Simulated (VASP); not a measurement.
Write the native input for VASP 6.6.1 that does the following.

| Item | Value |
| --- | --- |
| Task | single point |
| Functional | HSE06 |
| Potentials or basis | VASP PAW PBE potentials, release 64 (Nb_sv) |
| Cutoff | 520 eV |
| k mesh | 6 × 6 × 6 |
| Occupations | fermi-dirac, width 0.05 eV |
| Spin | no spin polarisation |
| Dipole correction | no |
| Grid for exact exchange (PRECFOCK) | Normal |
| Further INCAR settings | ALGO = Normal; EDIFF = 1e-06; NBANDS = 12 |
| Share of exact exchange | 0.25 |
| Screening parameter | 0.2079 1/Å |

Crystal: Nb.

```
CELL_PARAMETERS angstrom
0.00000 2.10629 2.10629
2.10629 0.00000 2.10629
2.10629 2.10629 0.00000
ATOMIC_POSITIONS crystal
Nb 0.00000 0.00000 0.00000
```

This isn't the form of Nb at room conditions, which is bcc.

The input as run:

POSCAR

```
Nb
1.0
    0.0000000000      2.1062912597      2.1062912597
    2.1062912597      0.0000000000      2.1062912597
    2.1062912597      2.1062912597      0.0000000000
Nb
1
Direct
    0.0000000000      0.0000000000      0.0000000000
```

INCAR.step1

```
PREC = Accurate ; ENCUT = 520
EDIFF = 1E-5 ; ISMEAR = -1
SIGMA = 0.05 ; LREAL = F
LASPH = T ; NELM = 60
ALGO = Normal ; ISIF = 2
LWAVE = T ; LCHARG = F
NBANDS = 12 ; GGA = PE
```

INCAR.step2

```
PREC = Accurate ; ENCUT = 520
EDIFF = 1E-6 ; ISMEAR = -1
SIGMA = 0.05 ; LREAL = F
LASPH = T ; NELM = 60
ALGO = Normal ; ISIF = 2
LWAVE = F ; LCHARG = F
GGA = PE ; LHFCALC = T
HFSCREEN = 0.2079 ; PRECFOCK = Normal
NBANDS = 12 ; ISTART = 1
```

KPOINTS

```
Automatic mesh
0
Gamma
  6 6 6
```

Potentials or basis: VASP PAW PBE potentials, release 64 (Nb_sv).

Command:

```bash
$ cat potpaw_PBE.64/Nb_sv/POTCAR > POTCAR
$ cp INCAR.step1 INCAR
$ mpirun -np 1 vasp_std > vasp.out
$ cp INCAR.step2 INCAR
$ mpirun -np 1 vasp_std > vasp.out
```

It gave:

```yaml
Pressure: -0.5 GPa
Band_gap_on_the_k_mesh: zero (an odd number of electrons rules out a gap without spin polarisation)
```

Caveat: the k points lie up to 0.43 Å⁻¹ apart, too coarse for converged energies and pressures of a metal; the PAW data sets were made with another functional, which shifts forces and pressure a little.

It took 14 min on 1 thread of Intel(R) Xeon(R) Platinum 8259CL CPU @ 2.50GHz (Skylake/Cascade Lake), with other jobs on the host, peak memory 0.24 GiB.
